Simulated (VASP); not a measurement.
# Mn3CdCl (Pm-3m) in VASP: single point with r2SCAN

Aim: the single point of Mn3CdCl with r2SCAN.

All numbers are computed with VASP 6.6.1; they aren't measurements. Logs are shortened: lines on timing, memory, paths and dates and some standing lists are left out, and cuts for length are marked.

**1. The cell of the first run**

It takes space group Pm-3m (No. 221, cubic). Conventional cell: a = 4.498 Å, b = 4.498 Å, c = 4.498 Å, α = 90.00°, β = 90.00°, γ = 90.00°. Cd (site symmetry m-3m) has 12 Mn at 3.18 Å and 8 Cl at 3.90 Å within 4.2 Å. Within 3.0 Å of Mn (site symmetry 4/mmm) lie 2 Cl at 2.25 Å. Cl (site symmetry m-3m) has 6 Mn at 2.25 Å within 3.0 Å.

**2. Single point, r2SCAN**

Contents of POSCAR:

```
Mn3CdCl
1.0
    4.4979471400      0.0000000000      0.0000000000
    0.0000000000      4.4979471400      0.0000000000
    0.0000000000      0.0000000000      4.4979471400
Cd Mn Cl
1 3 1
Direct
    0.0000000000      0.0000000000      0.0000000000
    0.0000000000      0.5000000000      0.5000000000
    0.5000000000      0.0000000000      0.5000000000
    0.5000000000      0.5000000000      0.0000000000
    0.5000000000      0.5000000000      0.5000000000
```

Contents of INCAR.step1:

```
  PREC = Accurate
  ENCUT = 550
  ISMEAR = -1
  SIGMA = 0.1
  LREAL = F
  LASPH = T
  NELM = 120
  NBANDS = 37
  GGA = PE
  ALGO = Normal
  EDIFF = 1E-5
  LWAVE = T
  LCHARG = F
  GGA_COMPAT = F
```

Contents of INCAR.step2:

```
  PREC = Accurate
  ENCUT = 550
  EDIFF = 1E-6
  ISMEAR = -1
  SIGMA = 0.1
  LREAL = F
  LASPH = T
  NELM = 120
  ALGO = Normal
  ISIF = 2
  LWAVE = F
  LCHARG = F
  METAGGA = R2SCAN
  LMIXTAU = T
  NBANDS = 37
  ISTART = 1
  GGA_COMPAT = F
```

Contents of KPOINTS:

```
regular mesh
0
Gamma
  8 8 8
```

Potentials or basis: VASP PAW PBE potentials, release 64 (Cd, Mn_pv, Cl).

On the command line:

```sh
$ cat potpaw_PBE.64/Cd/POTCAR potpaw_PBE.64/Mn_pv/POTCAR potpaw_PBE.64/Cl/POTCAR > POTCAR
$ cp INCAR.step1 INCAR
$ mpirun -np 1 vasp_std > vasp.out
$ cp INCAR.step2 INCAR
$ mpirun -np 1 vasp_std > vasp.out
```

OUTCAR:

```text
PREC = Accurate
   ENCUT = 550
   EDIFF = 1E-6
   ISMEAR = -1
   LREAL = F
   LASPH = T
   NELM = 120
   ISIF = 2
   METAGGA = R2SCAN
   ISTART = 1

 ion  position               nearest neighbor table
   1  0.000  0.000  0.000-   2 3.18   3 3.18   4 3.18   2 3.18   3 3.18   2 3.18   4 3.18   2 3.18
                             3 3.18   4 3.18   3 3.18   4 3.18
   2  0.000  0.500  0.500-   5 2.25   5 2.25   1 3.18   1 3.18   1 3.18   1 3.18
   3  0.500  0.000  0.500-   5 2.25   5 2.25   1 3.18   1 3.18   1 3.18   1 3.18
   4  0.500  0.500  0.000-   5 2.25   5 2.25   1 3.18   1 3.18   1 3.18   1 3.18
   5  0.500  0.500  0.500-   2 2.25   3 2.25   4 2.25   4 2.25   3 2.25   2 2.25

  LATTYP: Found a simple cubic cell.
 ALAT       =     4.4979471400

  Lattice vectors:

 A1 = (   4.4979471400,   0.0000000000,   0.0000000000)
 A2 = (   0.0000000000,   4.4979471400,   0.0000000000)
 A3 = (   0.0000000000,   0.0000000000,   4.4979471400)

Analysis of symmetry for initial positions (statically):
=====================================================================
 Subroutine PRICEL returns:
 Original cell was already a primitive cell.

 Routine SETGRP: Setting up the symmetry group for a
 simple cubic supercell.

 Subroutine GETGRP returns: Found 48 space group operations
 (whereof 48 operations were pure point group operations)
 out of a pool of 48 trial point group operations.

The static configuration has the point symmetry O_h .

Analysis of symmetry for dynamics (positions and initial velocities):
=====================================================================
 Subroutine PRICEL returns:
 Original cell was already a primitive cell.

 Routine SETGRP: Setting up the symmetry group for a
 simple cubic supercell.

 Subroutine GETGRP returns: Found 48 space group operations
 (whereof 48 operations were pure point group operations)
 out of a pool of 48 trial point group operations.

The dynamic configuration has the point symmetry O_h .

 Subroutine INISYM returns: Found 48 space group operations
 (whereof 48 operations are pure point group operations),
 and found     1 'primitive' translations

----------------------------------------------------------------------------------------

                                     Primitive cell

  volume of cell :      91.0003

  direct lattice vectors                    reciprocal lattice vectors
     4.497947140  0.000000000  0.000000000     0.222323644  0.000000000  0.000000000
     0.000000000  4.497947140  0.000000000     0.000000000  0.222323644  0.000000000
     0.000000000  0.000000000  4.497947140     0.000000000  0.000000000  0.222323644

  length of vectors
     4.497947140  4.497947140  4.497947140     0.222323644  0.222323644  0.222323644

  position of ions in fractional coordinates (direct lattice)
     0.000000000  0.000000000  0.000000000
     0.000000000  0.500000000  0.500000000
     0.500000000  0.000000000  0.500000000
     0.500000000  0.500000000  0.000000000
     0.500000000  0.500000000  0.500000000

  ion indices of the primitive-cell ions
   primitive index   ion index
                 1           1
                 2           2
                 3           3
                 4           4
                 5           5

----------------------------------------------------------------------------------------

 KPOINTS: regular mesh

Automatic generation of k-mesh.
 Grid dimensions read from file:
 generate k-points for:    8    8    8

 Generating k-lattice:

  Cartesian coordinates                     Fractional coordinates (reciprocal lattice)
     0.027790456  0.000000000  0.000000000     0.125000000  0.000000000  0.000000000
     0.000000000  0.027790456  0.000000000     0.000000000  0.125000000  0.000000000
     0.000000000  0.000000000  0.027790456     0.000000000  0.000000000  0.125000000

  Length of vectors
     0.027790456  0.027790456  0.027790456

  Shift w.r.t. Gamma in fractional coordinates (k-lattice)
     0.000000000  0.000000000  0.000000000

 Subroutine IBZKPT returns following result:
 ===========================================

 Found     35 irreducible k-points:

 Following reciprocal coordinates:
            Coordinates               Weight
  0.000000  0.000000  0.000000      1.000000
  0.125000  0.000000  0.000000      6.000000
  0.250000  0.000000  0.000000      6.000000
  0.375000  0.000000  0.000000      6.000000
  0.500000  0.000000  0.000000      3.000000
  0.125000  0.125000  0.000000     12.000000
[... 16 lines left out ...]
  0.375000  0.375000  0.125000     24.000000
  0.500000  0.375000  0.125000     24.000000
 [... further k-points ...]
   k-points           NKPTS =     35   k-points in BZ     NKDIM =     35   number of bands    NBANDS=     37
   number of dos      NEDOS =    301   number of ions     NIONS =      5
   total plane-waves  NPLWV =  46656
   dimension x,y,z NGX =    36 NGY =   36 NGZ =   36
   dimension x,y,z NGXF=    72 NGYF=   72 NGZF=   72
   ions per type =               1   3   1
   NGX,Y,Z   is equivalent  to a cutoff of  13.31, 13.31, 13.31 a.u.
   NGXF,Y,Z  is equivalent  to a cutoff of  26.61, 26.61, 26.61 a.u.
 SYSTEM =  unknown system
   PREC   = accura    normal or accurate (medium, high low for compatibility)
   ISTART =      1    job   : 0-new  1-cont  2-samecut
   ICHARG =      0    charge: 1-file 2-atom 10-const
   ISPIN  =      1    spin polarized calculation?
   LNONCOLLINEAR =      F non collinear calculations
   LSORBIT =      F    spin-orbit coupling
   LASPH  =      T    aspherical Exc in radial PAW
   ENCUT  =  550.0 eV  40.42 Ry    6.36 a.u.   8.60  8.60  8.60*2*pi/ulx,y,z
   NELM   =    120;   NELMIN=  2; NELMDL=  0     # of ELM steps
   EDIFF  = 0.1E-05   stopping-criterion for ELM
   LREAL  =      F    real-space projection
   EDIFFG = 0.1E-04   stopping-criterion for IOM
   NSW    =      0    number of steps for IOM
   IBRION =     -1    ionic relax: 0-MD 1-quasi-New 2-CG
   NFREE  =      0    steps in history (QN), initial steepest desc. (CG)
   ISIF   =      2    stress and relaxation
   ISYM   =      2    0-nonsym 1-usesym 2-fastsym
   POTIM  = 0.5000    time-step for ionic-motion
   TEBEG  =    0.0;   TEEND  =   0.0 temperature during run
   PSTRESS=    0.0 pullay stress
   NELECT =      58.0000    total number of electrons
   NUPDOWN=      -1.0000    fix difference up-down
   EMIN   =  10.00;   EMAX   =-10.00  energy-range for DOS
   EFERMI =   0.00;   METHOD = LEGACY
   ISMEAR =    -1;   SIGMA  =   0.10  broadening in eV -4-tet -1-fermi 0-gaus
   EFERMI_NEDOS =   21; number of points for ismear=-14 and -15
   IALGO  =     38    algorithm
   IMIX   =      4    mixing-type and parameters
     AMIX     =   0.40;   BMIX     =  1.00
     AMIX_MAG =   1.60;   BMIX_MAG =  1.00
  volume/ion in A,a.u.               =      18.20       122.82
  Fermi-wavevector in a.u.,A,eV,Ry     =   1.408866  2.662371 27.006266  1.984905
  Thomas-Fermi vector in A             =   2.530981
   LORBIT       =      0    0 simple, 1 ext, 2 COOP (PROOUT), +10 PAW based schemes
   METAGGA = R2SCAN    functional components
   LHFCALC =     F    Hartree Fock is set to
   AEXX    =    0.0000 exact exchange contribution
   IVDW    =     0    specifies the selected vdW correction
   LEPSILON=     F    determine dielectric tensor
   LRPA    =     F    only Hartree local field effects (RPA)
 non-spin polarized calculation
  energy-cutoff  :      550.00
  volume of cell :       91.00
 maximum number of plane-waves:      2685
 NGX is ok and might be reduce to    36
   NGX = 17   NGY = 17   NGZ = 17

 number of electron      58.0000045 magnetization

 Free energy of the ion-electron system (eV)
  ---------------------------------------------------
  ext. energy  EPLUGINS =         0.00000000
  ---------------------------------------------------
  free energy    TOTEN  =       -62.77072141 eV

  energy without entropy =      -62.34593148  energy(sigma->0) =      -62.55832644

 E-fermi :   5.1822     XC(G=0): -11.7975

 val. band max:        5.1795967915   @ k =   0.2500   0.2500   0.0000
 cond. band min:       5.1850574649   @ k =   0.3750   0.2500   0.0000
 fundamental gap:      0.0054606734
 Fermi energy:         5.1821879557

 k-point     1 :       0.0000    0.0000    0.0000
  band No.  band energies     occupation
      1     -44.6036      2.00000
      2     -44.6036      2.00000
      3     -44.6036      2.00000
      4     -44.2655      2.00000
      5     -44.2655      2.00000
      6     -44.2655      2.00000
[... 29 lines left out ...]
     36       7.8816      0.00000
     37       7.8816      0.00000

 k-point     2 :       0.1250    0.0000    0.0000
  band No.  band energies     occupation
      1     -44.6037      2.00000
      2     -44.6035      2.00000
      3     -44.6035      2.00000
      4     -44.2657      2.00000
      5     -44.2654      2.00000
      6     -44.2654      2.00000
[... 29 lines left out ...]
     36       8.0845      0.00000
     37       8.0845      0.00000

 k-point     3 :       0.2500    0.0000    0.0000
  band No.  band energies     occupation
      1     -44.6040      2.00000
      2     -44.6032      2.00000
      3     -44.6032      2.00000
      4     -44.2663      2.00000
      5     -44.2651      2.00000
      6     -44.2651      2.00000
[... 29 lines left out ...]
     36       8.5699      0.00000
     37       8.5699      0.00000

 k-point     4 :       0.3750    0.0000    0.0000
  band No.  band energies     occupation
      1     -44.6042      2.00000
      2     -44.6030      2.00000
      3     -44.6030      2.00000
      4     -44.2670      2.00000
      5     -44.2646      2.00000
      6     -44.2646      2.00000
[... 29 lines left out ...]
     36       9.0791      0.00000
     37       9.0791      0.00000
[... 683 lines left out ...]
      1     -44.6258      2.00000
      2     -44.5978      2.00000
      3     -44.5870      2.00000
      4     -44.2761      2.00000
      5     -44.2704      2.00000
      6     -44.2684      2.00000
[... 29 lines left out ...]
     36       7.7180      0.00000
     37       8.7090      0.00000

 k-point    23 :       0.3750    0.3750    0.1250
  band No.  band energies     occupation
      1     -44.6295      2.00000
      2     -44.5975      2.00000
      3     -44.5839      2.00000
      4     -44.2784      2.00000
      5     -44.2701      2.00000
      6     -44.2698      2.00000
[... 29 lines left out ...]
     36       7.6945      0.00000
     37       8.1934      0.00000

 k-point    24 :       0.5000    0.3750    0.1250
  band No.  band energies     occupation
      1     -44.6313      2.00000
      2     -44.5973      2.00000
      3     -44.5823      2.00000
      4     -44.2795      2.00000
      5     -44.2705      2.00000
      6     -44.2700      2.00000
[... 29 lines left out ...]
     36       7.7852      0.00000
     37       8.0823      0.00000

 [... further k-points ...]

------------------------ aborting loop because EDIFF is reached ----------------------------------------

  FORCE on cell =-STRESS in cart. coord.  units (eV):
  Direction    XX          YY          ZZ          XY          YZ          ZX
  --------------------------------------------------------------------------------------
  -------------------------------------------------------------------------------------
  Total      -13.0222368    -13.0222368    -13.0222368     -0.0000000     -0.0000000      0.0000000
  in kB     -229.2731138   -229.2731138   -229.2731138     -0.0000000     -0.0000000      0.0000000
  external PRESSURE =    -229.2731138 kB  Pullay stress =       0.0000000 kB

 VOLUME and BASIS-vectors are now :
 -----------------------------------------------------------------------------
  energy-cutoff  :      550.00
  volume of cell :       91.00
      direct lattice vectors                 reciprocal lattice vectors
     4.497947140  0.000000000  0.000000000     0.222323644  0.000000000  0.000000000
     0.000000000  4.497947140  0.000000000     0.000000000  0.222323644  0.000000000
     0.000000000  0.000000000  4.497947140     0.000000000  0.000000000  0.222323644

 POSITION                                       TOTAL-FORCE (eV/Angst)
 -----------------------------------------------------------------------------------
      0.00000      0.00000      0.00000         0.000000      0.000000      0.000000
      0.00000      2.24897      2.24897         0.000000      0.000000      0.000000
      2.24897      0.00000      2.24897         0.000000      0.000000      0.000000
      2.24897      2.24897      0.00000         0.000000      0.000000      0.000000
      2.24897      2.24897      2.24897         0.000000      0.000000      0.000000
 -----------------------------------------------------------------------------------
    total drift:                                0.000000      0.000000      0.000000

  FREE ENERGIE OF THE ION-ELECTRON SYSTEM (eV)
  ---------------------------------------------------
  free  energy   TOTEN  =       -62.7707214078 eV

  energy  without entropy=      -62.3459314778  energy(sigma->0) =      -62.55832644
```

Wall time 6.8 min (1 thread of Intel Xeon 8259CL, shared host); peak memory 0.3 GiB.

What came out:

| Quantity | Value |
| --- | --- |
| Free energy | -62.7707 eV |
| Pressure | -22.9 GPa |
| Band gap on the k mesh | zero (bands 29 and 30 overlap by 0.19 eV) |

Levels at points of the mesh, in eV from the Fermi level:
| k point | band 27 | band 28 | band 29 | band 30 | band 31 | band 32 |
| --- | --- | --- | --- | --- | --- | --- |
| (0.00, 0.00, 0.00) | -0.08 | -0.08 | -0.08 | 0.38 | 0.38 | 0.38 |
| (0.50, 0.00, 0.00) | -0.25 | -0.25 | -0.20 | -0.04 | -0.04 | 0.06 |
| (0.50, 0.50, 0.00) | -0.65 | -0.25 | -0.19 | 0.10 | 0.16 | 0.38 |
| (0.50, 0.50, 0.50) | -0.77 | -0.77 | 0.11 | 0.11 | 0.40 | 0.40 |

Caveat: the cell stands under tension; the PAW data sets were made with another functional, which shifts forces and pressure a little; the run has no spin polarisation. With open d or f shells a metallic result of r2SCAN can be an artefact of self-interaction; +U or a hybrid may open a gap.
